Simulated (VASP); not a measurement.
# ZrS2 in VASP: a series of runs, part 2 of 2

VASP 6.6.1. The steps go on from the part before.

## Step 3: Single point, PBE+D3(BJ)

Contents of INCAR:

```
SYSTEM = ZrS2
  PREC = Accurate
  ENCUT = 400
  EDIFF = 1E-6
  ISMEAR = 0
  SIGMA = 0.05
  LREAL = .FALSE.
  LASPH = .TRUE.
  NELM = 120
  ALGO = Normal
  ISIF = 2
  LWAVE = .FALSE.
  LCHARG = .FALSE.
  LDIPOL = .TRUE.
  IDIPOL = 3
  DIPOL = 0.5 0.5 0.392
  GGA = PE
  IVDW = 12
  NBANDS = 33
  GGA_COMPAT = .FALSE.
  NELMDL = -8
```

Contents of KPOINTS:

```
Automatic mesh
0
G
  9 9 1
  0 0 0
```

Contents of POSCAR:

```
ZrS2
1.0
    3.6488385572      0.0000000000      0.0000000000
   -1.8244192786      3.1599868848      0.0000000000
    0.0000000000      0.0000000000     23.3343004398
S Zr
4 2
Direct
    0.6666666667      0.3333333333      0.1928491498
    0.3333333333      0.6666666667      0.3178646919
    0.3333333333      0.6666666667      0.4661442604
    0.0000000000      1.0000000000      0.5911598025
    0.0000000000      0.0000000000      0.2553569208
   -0.3333333333      0.3333333333      0.5286520314
```

Potentials or basis: VASP PAW PBE potentials, release 64 (S, Zr_sv).

Command:

```sh
> cat potpaw_PBE.64/S/POTCAR potpaw_PBE.64/Zr_sv/POTCAR > POTCAR
> mpirun -np 1 vasp_std > vasp.out
```

OUTCAR:

```text
SYSTEM = ZrS2
   PREC = Accurate
   ENCUT = 400
   EDIFF = 1E-6
   ISMEAR = 0
   LREAL = .FALSE.
   LASPH = .TRUE.
   NELM = 120
   ISIF = 2
   GGA = PE
   IVDW = 12
   NELMDL = -8
 IVDW          = 12

 ion  position               nearest neighbor table
   1  0.667  0.333  0.193-   5 2.56   5 2.56   5 2.56
   2  0.333  0.667  0.318-   5 2.56   5 2.56   5 2.56
   3  0.333  0.667  0.466-   6 2.56   6 2.56   6 2.56
   4  0.000  0.000  0.591-   6 2.56   6 2.56   6 2.56
   5  0.000  0.000  0.255-   1 2.56   1 2.56   1 2.56   2 2.56   2 2.56   2 2.56
   6  0.667  0.333  0.529-   3 2.56   3 2.56   3 2.56   4 2.56   4 2.56   4 2.56

  LATTYP: Found a hexagonal cell.
 ALAT       =     3.6488385572
 C/A-ratio  =     6.3949939341

  Lattice vectors:

 A1 = (   3.6488385572,   0.0000000000,   0.0000000000)
 A2 = (  -1.8244192786,   3.1599868848,   0.0000000000)
 A3 = (   0.0000000000,   0.0000000000,  23.3343004398)

Analysis of symmetry for initial positions (statically):
=====================================================================
 Subroutine PRICEL returns:
 Original cell was already a primitive cell.

 Routine SETGRP: Setting up the symmetry group for a
 hexagonal supercell.

 Subroutine GETGRP returns: Found 12 space group operations
 (whereof  6 operations were pure point group operations)
 out of a pool of 24 trial point group operations.

The static configuration has the point symmetry C_3v.
 The point group associated with its full space group is D_3d.

Analysis of symmetry for dynamics (positions and initial velocities):
=====================================================================
 Subroutine PRICEL returns:
 Original cell was already a primitive cell.

 Routine SETGRP: Setting up the symmetry group for a
 hexagonal supercell.

 Subroutine GETGRP returns: Found 12 space group operations
 (whereof  6 operations were pure point group operations)
 out of a pool of 24 trial point group operations.

The dynamic configuration has the point symmetry C_3v.
 The point group associated with its full space group is D_3d.

 Subroutine INISYM returns: Found 12 space group operations
 (whereof  6 operations are pure point group operations),
 and found     1 'primitive' translations

----------------------------------------------------------------------------------------

                                     Primitive cell

  volume of cell :     269.0511

  direct lattice vectors                    reciprocal lattice vectors
     3.648838557  0.000000000  0.000000000     0.274059810  0.158228505  0.000000000
    -1.824419279  3.159986885  0.000000000     0.000000000  0.316457010  0.000000000
     0.000000000  0.000000000 23.334300440     0.000000000  0.000000000  0.042855367

  length of vectors
     3.648838557  3.648838557 23.334300440     0.316457010  0.316457010  0.042855367

  position of ions in fractional coordinates (direct lattice)
     0.666666667  0.333333333  0.192849150
     0.333333333  0.666666667  0.317864692
     0.333333333  0.666666667  0.466144260
     0.000000000  0.000000000  0.591159803
     0.000000000  0.000000000  0.255356921
     0.666666667  0.333333333  0.528652031

  ion indices of the primitive-cell ions
   primitive index   ion index
                 1           1
                 2           2
[... 37 lines left out ...]
  0.444444 -0.000000  0.000000      6.000000
  0.111111  0.111111  0.000000      6.000000
  0.222222  0.111111  0.000000     12.000000
  0.333333  0.111111  0.000000     12.000000
  0.444444  0.111111  0.000000      6.000000
  0.222222  0.222222  0.000000      6.000000
  0.333333  0.222222  0.000000     12.000000
  0.333333  0.333333  0.000000      2.000000
   k-points           NKPTS =     12   k-points in BZ     NKDIM =     12   number of bands    NBANDS=     33
   number of dos      NEDOS =    301   number of ions     NIONS =      6
   total plane-waves  NPLWV =  92160
   dimension x,y,z NGX =    24 NGY =   24 NGZ =  160
   dimension x,y,z NGXF=    48 NGYF=   48 NGZF=  320
   ions per type =               4   2
   NGX,Y,Z   is equivalent  to a cutoff of  10.93, 10.93, 11.40 a.u.
   NGXF,Y,Z  is equivalent  to a cutoff of  21.87, 21.87, 22.80 a.u.
 SYSTEM =  ZrS2
   PREC   = accura    normal or accurate (medium, high low for compatibility)
   ISTART =      0    job   : 0-new  1-cont  2-samecut
   ICHARG =      2    charge: 1-file 2-atom 10-const
   ISPIN  =      1    spin polarized calculation?
   LNONCOLLINEAR =      F non collinear calculations
   LSORBIT =      F    spin-orbit coupling
   LASPH  =      T    aspherical Exc in radial PAW
   ENCUT  =  400.0 eV  29.40 Ry    5.42 a.u.   5.95  5.95 38.05*2*pi/ulx,y,z
   NELM   =    120;   NELMIN=  2; NELMDL= -8     # of ELM steps
   EDIFF  = 0.1E-05   stopping-criterion for ELM
   LREAL  =      F    real-space projection
[... 7 lines left out ...]
   TEBEG  =    0.0;   TEEND  =   0.0 temperature during run
   PSTRESS=    0.0 pullay stress
   NELECT =      48.0000    total number of electrons
   NUPDOWN=      -1.0000    fix difference up-down
   EMIN   =  10.00;   EMAX   =-10.00  energy-range for DOS
   EFERMI =   0.00;   METHOD = LEGACY
   ISMEAR =     0;   SIGMA  =   0.05  broadening in eV -4-tet -1-fermi 0-gaus
   EFERMI_NEDOS =   21; number of points for ismear=-14 and -15
   IALGO  =     38    algorithm
   IMIX   =      4    mixing-type and parameters
     AMIX     =   0.40;   BMIX     =  1.00
     AMIX_MAG =   1.60;   BMIX_MAG =  1.00
  volume/ion in A,a.u.               =      44.84       302.61
  Fermi-wavevector in a.u.,A,eV,Ry     =   0.921603  1.741576 11.556126  0.849351
  Thomas-Fermi vector in A             =   2.047037
   LORBIT       =      0    0 simple, 1 ext, 2 COOP (PROOUT), +10 PAW based schemes
   GGA     = PE    functional components
   LHFCALC =     F    Hartree Fock is set to
   AEXX    =    0.0000 exact exchange contribution
   IVDW    =    12    specifies the selected vdW correction
   LEPSILON=     F    determine dielectric tensor
   LRPA    =     F    only Hartree local field effects (RPA)
 non-spin polarized calculation
 Gauss-broadening in eV      SIGMA  =   0.05
  energy-cutoff  :      400.00
  volume of cell :      269.05
 maximum number of plane-waves:      4938
 NGX is ok and might be reduce to    24

 dipolmoment           0.000000      0.000000      0.000018 electrons x Angstroem

 number of electron      48.0000012 magnetization

 dipolmoment           0.000000      0.000000     -0.000002 electrons x Angstroem

 Free energy of the ion-electron system (eV)
  ---------------------------------------------------
  ext. energy  EPLUGINS =         0.00000000
  ---------------------------------------------------
  free energy    TOTEN  =       -42.83190177 eV

  energy without entropy =      -42.83190177  energy(sigma->0) =      -42.83190177

 E-fermi :  -0.5003     XC(G=0):  -5.3019

 val. band max:       -0.8486625048   @ k =   0.0000   0.0000   0.0000
 cond. band min:       0.1926790695   @ k =   0.4444  -0.0000   0.0000
 fundamental gap:      1.0413415743
 Fermi energy:        -0.5002527797

 k-point     1 :       0.0000    0.0000    0.0000
  band No.  band energies     occupation
      1     -49.7195      2.00000
      2     -49.7194      2.00000
      3     -27.7879      2.00000
      4     -27.7878      2.00000
      5     -27.6279      2.00000
      6     -27.6279      2.00000
[... 421 lines left out ...]
     32       4.4594      0.00000
     33       4.4599      0.00000

------------------------ aborting loop because EDIFF is reached ----------------------------------------

 vacuum level on the upper side and lower side of the slab       (xc-potential included)        -0.122        -0.124

 Edisp (eV)   -1.68659

 E8    (eV) :    -0.7379

  FORCE on cell =-STRESS in cart. coord.  units (eV):
  Direction    XX          YY          ZZ          XY          YZ          ZX
  --------------------------------------------------------------------------------------
  -------------------------------------------------------------------------------------
  Total      -0.31444    -0.31444    -0.33263     0.00000    -0.00000    -0.00000
  in kB      -1.87246    -1.87246    -1.98080     0.00000    -0.00000    -0.00000
  external pressure =       -1.91 kB  Pullay stress =        0.00 kB

 VOLUME and BASIS-vectors are now :
 -----------------------------------------------------------------------------
  energy-cutoff  :      400.00
  volume of cell :      269.05
      direct lattice vectors                 reciprocal lattice vectors
     3.648838557  0.000000000  0.000000000     0.274059810  0.158228505  0.000000000
    -1.824419279  3.159986885  0.000000000     0.000000000  0.316457010  0.000000000
     0.000000000  0.000000000 23.334300440     0.000000000  0.000000000  0.042855367

 POSITION                                       TOTAL-FORCE (eV/Angst)
 -----------------------------------------------------------------------------------
      1.82442      1.05333      4.50000         0.000000      0.000000     -0.003430
     -0.00000      2.10666      7.41715        -0.000000      0.000000     -0.005872
     -0.00000      2.10666     10.87715        -0.000000     -0.000000      0.005872
      0.00000      0.00000     13.79430        -0.000000     -0.000000      0.003430
      0.00000      0.00000      5.95858        -0.000000      0.000000      0.043528
      1.82442      1.05333     12.33573         0.000000     -0.000000     -0.043528
 -----------------------------------------------------------------------------------
    total drift:                               -0.000000      0.000000     -0.000064

  FREE ENERGIE OF THE ION-ELECTRON SYSTEM (eV)
  ---------------------------------------------------
  free  energy   TOTEN  =       -44.5184963127 eV

  energy  without entropy=      -44.5184963127  energy(sigma->0) =      -44.51849631

 vacuum level on the upper side and lower side of the slab         5.442         5.441
```

Wall time 1.8 min (1 thread of Intel Xeon (Emerald Rapids), shared host); peak memory 0.32 GiB.

Results:

```
Free energy                : -44.5185 eV
Largest force              : 0.044 eV/Å
Band gap on the k mesh     : 1.04 eV (least direct gap 1.67 eV)
Dispersion energy per atom : -0.281 eV
```

Forces on the atoms (eV/Å):
```
S    0.000  0.000 -0.003
S    0.000  0.000 -0.006
S    0.000  0.000  0.006
S    0.000  0.000  0.003
Zr   0.000  0.000  0.044
Zr   0.000  0.000 -0.044
```

Levels at points of the mesh, in eV from the valence-band top:
| k point | band 20 | band 21 | band 22 | band 23 | band 24 | band 25 | band 26 | band 27 | band 28 | band 29 |
| --- | --- | --- | --- | --- | --- | --- | --- | --- | --- | --- |
| (0.00, 0.00, 0.00) | -0.53 | -0.06 | -0.06 | 0.00 | 0.00 | 1.67 | 1.67 | 1.67 | 1.67 | 2.42 |

## Step 4: Single point, PBE+D3(BJ) (layers slid over each other)

Contents of INCAR:

```
SYSTEM = ZrS2
ALGO     = Normal         ! electronic algorithm
DIPOL    = 0.5 0.5 0.392
EDIFF    = 1E-6           ! SCF threshold, eV
ENCUT    = 400            ! plane-wave cutoff, eV
GGA      = PE             ! functional
GGA_COMPAT= .False.      
IDIPOL   = 3            
ISIF     = 2              ! what is computed and relaxed
ISMEAR   = 0              ! smearing method
IVDW     = 12             ! dispersion correction
LASPH    = .True.         ! aspherical terms in the spheres
LCHARG   = .False.        ! write CHGCAR
LDIPOL   = .True.       
LREAL    = .False.        ! projectors in reciprocal space
LWAVE    = .False.        ! write WAVECAR
NBANDS   = 33             ! bands
NELM     = 120            ! most SCF steps
NELMDL   = -8           
PREC     = Accurate       ! precision mode
SIGMA    = 0.05           ! smearing width, eV
```

Contents of KPOINTS:

```
k-points
0
Gamma
  9 9 1
  0 0 0
```

Contents of POSCAR:

```
ZrS2
1.0
    3.6488385572      0.0000000000      0.0000000000
   -1.8244192786      3.1599868848      0.0000000000
    0.0000000000      0.0000000000     23.3343004398
S Zr
4 2
Direct
    0.6666666667      0.3333333333      0.1928491498
    0.3333333333      0.6666666667      0.3178646919
    0.6666666667      0.3333333333      0.4661442604
    0.3333333333      0.6666666667      0.5911598025
    0.0000000000      0.0000000000      0.2553569208
    0.0000000000      0.0000000000      0.5286520314
```

Potentials or basis: VASP PAW PBE potentials, release 64 (S, Zr_sv).

Command:

```sh
> cat potpaw_PBE.64/S/POTCAR potpaw_PBE.64/Zr_sv/POTCAR > POTCAR
> mpirun -np 1 vasp_std > vasp.out
```

OUTCAR:

```text
SYSTEM = ZrS2
   EDIFF = 1E-6
   ENCUT = 400
   GGA = PE
   ISIF = 2
   ISMEAR = 0
   IVDW = 12
   LASPH = .True.
   LREAL = .False.
   NELM = 120
   NELMDL = -8
   PREC = Accurate
 IVDW          = 12

 ion  position               nearest neighbor table
   1  0.667  0.333  0.193-   5 2.56   5 2.56   5 2.56
   2  0.333  0.667  0.318-   5 2.56   5 2.56   5 2.56
   3  0.667  0.333  0.466-   6 2.56   6 2.56   6 2.56
   4  0.333  0.667  0.591-   6 2.56   6 2.56   6 2.56
   5  0.000  0.000  0.255-   1 2.56   1 2.56   1 2.56   2 2.56   2 2.56   2 2.56
   6  0.000  0.000  0.529-   3 2.56   3 2.56   3 2.56   4 2.56   4 2.56   4 2.56

[... 637 lines left out ...]
  Total      -0.29358    -0.29358    -0.68363     0.00000     0.00000     0.00000
  in kB      -1.74823    -1.74823    -4.07095     0.00000     0.00000     0.00000
  external pressure =       -2.52 kB  Pullay stress =        0.00 kB

 VOLUME and BASIS-vectors are now :
 -----------------------------------------------------------------------------
  energy-cutoff  :      400.00
  volume of cell :      269.05
      direct lattice vectors                 reciprocal lattice vectors
     3.648838557  0.000000000  0.000000000     0.274059810  0.158228505  0.000000000
    -1.824419279  3.159986885  0.000000000     0.000000000  0.316457010  0.000000000
     0.000000000  0.000000000 23.334300440     0.000000000  0.000000000  0.042855367

 POSITION                                       TOTAL-FORCE (eV/Angst)
 -----------------------------------------------------------------------------------
      1.82442      1.05333      4.50000         0.000000     -0.000000     -0.002261
     -0.00000      2.10666      7.41715         0.000000     -0.000000      0.081021
      1.82442      1.05333     10.87715        -0.000000      0.000000     -0.081021
     -0.00000      2.10666     13.79430        -0.000000      0.000000      0.002261
      0.00000      0.00000      5.95858         0.000000     -0.000000      0.049646
      0.00000      0.00000     12.33573         0.000000     -0.000000     -0.049646
 -----------------------------------------------------------------------------------
    total drift:                               -0.000000      0.000000     -0.000067

  FREE ENERGIE OF THE ION-ELECTRON SYSTEM (eV)
  ---------------------------------------------------
  free  energy   TOTEN  =       -44.5458037350 eV

  energy  without entropy=      -44.5458037350  energy(sigma->0) =      -44.54580374

 vacuum level on the upper side and lower side of the slab         5.418         5.417
```

stdout:

```text
POSCAR found type information on POSCAR S Zr
 POSCAR found :  2 types and       6 ions
 scaLAPACK will be used
 LDA part: xc-table for (Slater+PW92), standard interpolation
 POSCAR, INCAR and KPOINTS ok, starting setup
 FFT: planning ... GRIDC
 FFT: planning ... GRID_SOFT
 FFT: planning ... GRID
 WAVECAR not read
 entering main loop
```

Wall time 4.4 min (1 thread of Intel Xeon (Emerald Rapids), shared host); peak memory 0.32 GiB.

What came out:

* Free energy: -44.5458 eV
* Largest force: 0.081 eV/Å
* Band gap on the k mesh: 1.08 eV (least direct gap 1.67 eV)
* Dispersion energy per atom: -0.282 eV

Forces in eV/Å, atoms in the order of the input:
```
S    0.000  0.000 -0.002
S    0.000  0.000  0.081
S    0.000  0.000 -0.081
S    0.000  0.000  0.002
Zr   0.000  0.000  0.050
Zr   0.000  0.000 -0.050
```

Levels at points of the mesh, in eV from the valence-band top:
| k point | band 20 | band 21 | band 22 | band 23 | band 24 | band 25 | band 26 | band 27 | band 28 | band 29 |
| --- | --- | --- | --- | --- | --- | --- | --- | --- | --- | --- |
| (0.00, 0.00, 0.00) | -0.58 | -0.03 | -0.03 | 0.00 | 0.00 | 1.67 | 1.67 | 1.68 | 1.68 | 2.49 |

Caveat: the cell differs from its parent crystal (layers slid over each other).

## Step 5: Single point, PBE+D3(BJ) (layers slid over each other)

Contents of INCAR:

```
  ALGO = Normal
  DIPOL = 0.5 0.5 0.407
  EDIFF = 1E-6
  ENCUT = 400
  GGA = PE
  GGA_COMPAT = F
  IDIPOL = 3
  ISIF = 2
  ISMEAR = 0
  IVDW = 12
  LASPH = T
  LCHARG = T
  LDIPOL = T
  LELF = T
  LREAL = F
  LVACPOTAV = T
  LVHAR = T
  LWAVE = F
  NBANDS = 33
  NELM = 120
  NELMDL = -8
  PREC = Accurate
  SIGMA = 0.05
```

Contents of KPOINTS:

```
k-points
0
Gamma
  9 9 1
```

Contents of POSCAR:

```
ZrS2
1.0
    3.6488385572      0.0000000000      0.0000000000
   -1.8244192786      3.1599868848      0.0000000000
    0.0000000000      0.0000000000     23.3343004398
S Zr
4 2
Direct
    0.6666666667      0.3333333333      0.1928491498
    0.3333333333      0.6666666667      0.3178646919
    1.0000000000      0.0000000000      0.4952859097
    0.6666666667      0.3333333333      0.6203014518
    0.0000000000      0.0000000000      0.2553569208
    0.3333333333     -0.3333333333      0.5577936807
```

Command:

```sh
> cat potpaw_PBE.64/S/POTCAR potpaw_PBE.64/Zr_sv/POTCAR > POTCAR
> mpirun -np 1 vasp_std > vasp.out
```

Wall time 3.1 min (1 thread of Intel Xeon 8481C, shared host); peak memory 0.31 GiB.

The run converged. Its results:

| Item | Value |
| --- | --- |
| Free energy | -44.4664 eV |
| Largest force | 0.064 eV/Å |
| Band gap on the k mesh | 1.10 eV (least direct gap 1.68 eV) |
| Dispersion energy per atom | -0.268 eV |

Forces in eV/Å, atoms in the order of the input:
```
S    0.000  0.000 -0.004
S    0.000  0.000  0.064
S    0.000  0.000 -0.064
S    0.000  0.000  0.004
Zr   0.000  0.000  0.033
Zr   0.000  0.000 -0.033
```

Levels at points of the mesh, in eV from the valence-band top:
| k point | band 21 | band 22 | band 23 | band 24 | band 25 | band 26 | band 27 | band 28 |
| --- | --- | --- | --- | --- | --- | --- | --- | --- |
| (0.00, 0.00, 0.00) | -0.01 | -0.01 | 0.00 | 0.00 | 1.68 | 1.68 | 1.68 | 1.68 |

Caveat: the cell differs from its parent crystal (layers slid over each other).

## Step 6: Single point, PBE+D3(BJ) (layers slid over each other)

Contents of INCAR:

```
ALGO = Normal
DIPOL = 0.5 0.5 0.381
EDIFF = 1E-6
ENCUT = 400
GGA = PE
GGA_COMPAT = False
IDIPOL = 3
ISIF = 2
ISMEAR = 0
IVDW = 12
LASPH = True
LCHARG = False
LDIPOL = True
LREAL = False
LWAVE = False
NBANDS = 33
NELM = 120
NELMDL = -8
PREC = Accurate
SIGMA = 0.05
```

KPOINTS is that of step 5.

Contents of POSCAR:

```
ZrS2
1.0
    3.6488385572      0.0000000000      0.0000000000
   -1.8244192786      3.1599868848      0.0000000000
    0.0000000000      0.0000000000     23.3343004398
S Zr
4 2
Direct
    0.6666666667      0.3333333333      0.1928491498
    0.3333333333      0.6666666667      0.3178646919
    1.0000000000      0.0000000000      0.4438594697
    0.6666666667      0.3333333333      0.5688750119
    0.0000000000      0.0000000000      0.2553569208
    0.3333333333     -0.3333333333      0.5063672408
```

Potentials or basis: VASP PAW PBE potentials, release 64 (S, Zr_sv).

Command:

```sh
> cat potpaw_PBE.64/S/POTCAR potpaw_PBE.64/Zr_sv/POTCAR > POTCAR
> mpirun -np 1 vasp_std > vasp.out
```

Wall time 1.7 min (1 thread of Intel Xeon (Emerald Rapids), shared host); peak memory 0.32 GiB.

It converged, with:

| Item | Value |
| --- | --- |
| Free energy | -44.5729 eV |
| Largest force | 0.055 eV/Å |
| Band gap on the k mesh | 0.95 eV (least direct gap 1.65 eV) |
| Dispersion energy per atom | -0.296 eV |

Forces on the atoms (eV/Å):
```
S    0.000  0.000  0.005
S    0.000  0.000 -0.055
S    0.000  0.000  0.055
S    0.000  0.000 -0.005
Zr   0.000  0.000  0.030
Zr   0.000  0.000 -0.030
```

Levels at points of the mesh, in eV from the valence-band top:
| k point | band 21 | band 22 | band 23 | band 24 | band 25 | band 26 | band 27 | band 28 |
| --- | --- | --- | --- | --- | --- | --- | --- | --- |
| (0.00, 0.00, 0.00) | -0.09 | -0.09 | 0.00 | 0.00 | 1.65 | 1.65 | 1.66 | 1.66 |

Caveat: the cell differs from its parent crystal (layers slid over each other).

## Step 7: Summary

```tsv
cell	gap on the mesh (eV)	largest force (eV/Å)
as given, atomic positions A	1.11	0.05
as given, atomic positions B	1.04	0.04
as given, atomic positions C	1.08	0.08
as given, atomic positions D	1.10	0.06
as given, atomic positions E	0.95	0.06
```

Alike in all rows: task single point; level PBE+D3(BJ); potentials or basis VASP PAW PBE potentials, release 64 (S, Zr_sv); no spin polarisation; k mesh 9 × 9 × 1; cutoff (eV) 400; smearing gaussian 0.05 eV.

Absolute energies hang on the potentials; compare differences alone.
